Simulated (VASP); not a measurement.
# Ra2NCl: relaxation of shape and atoms at fixed volume with PBE

Crystal: Ra2NCl.

```
Ra Cl N
1.0
     2.12351    1.22601    7.95581
    -2.12351    1.22601    7.95581
     0.00000   -2.45202    7.95581
Ra Cl N
2 1 1
Direct
  0.23113 0.23113 0.23113
  0.76887 0.76887 0.76887
  0.00000 0.00000 0.00000
  0.50000 0.50000 0.50000
```

- Program: VASP 6.6.1
- Task: relaxation of shape and atoms at fixed volume
- Functional: PBE
- Potentials or basis: VASP PAW PBE potentials, release 64 (Ra_sv, Cl, N)
- Cutoff: 600 eV
- k mesh: 10 × 10 × 10
- Occupations: gaussian, width 0.05 eV
- Spin: no spin polarisation
- Dipole correction: no
- Further INCAR settings: ALGO = Normal; EDIFF = 1e-06; IBRION = 2; EDIFFG = -0.01; NSW = 60; ISIF = 4

```
Pressure after relaxing      : 0.0 GPa
Largest force after relaxing : 0.010 eV/Å
Band gap on the k mesh       : 0.76 eV (least direct gap 1.07 eV)
```

Forces on the atoms (eV/Å):
```
Ra   0.000  0.000  0.010
Ra   0.000  0.000 -0.010
Cl   0.000  0.000  0.000
N    0.000  0.000  0.000
```

Final structure:
```
Ra Cl N
1.0
     2.12351    1.22601    7.95581
    -2.12351    1.22601    7.95581
     0.00000   -2.45202    7.95581
Ra Cl N
2 1 1
Direct
  0.23113 0.23113 0.23113
  0.76887 0.76887 0.76887
  0.00000 0.00000 0.00000
  0.50000 0.50000 0.50000
```

Levels at points of the mesh, in eV from the valence-band top:
| k point | band 14 | band 15 | band 16 | band 17 | band 18 | band 19 |
| --- | --- | --- | --- | --- | --- | --- |
| (0.00, 0.00, 0.00) | -1.39 | -0.68 | -0.68 | 0.76 | 2.71 | 3.26 |
| (0.50, 0.00, 0.00) | -1.16 | -0.38 | -0.13 | 1.59 | 2.67 | 3.86 |
| (0.50, 0.50, 0.00) | -0.90 | -0.31 | 0.00 | 1.07 | 3.43 | 3.62 |
| (0.50, 0.50, 0.50) | -1.68 | -0.73 | -0.73 | 2.01 | 2.45 | 2.90 |

It took 39 min on 1 thread of Intel(R) Xeon(R) Platinum 8488C (Sapphire Rapids), with other jobs on the host, peak memory 1 GiB.

Caveat: the relaxation stopped at its first step, so nothing moved; spin-orbit coupling is left out, which moves the levels of the heavy elements. A k mesh can miss the band edges.
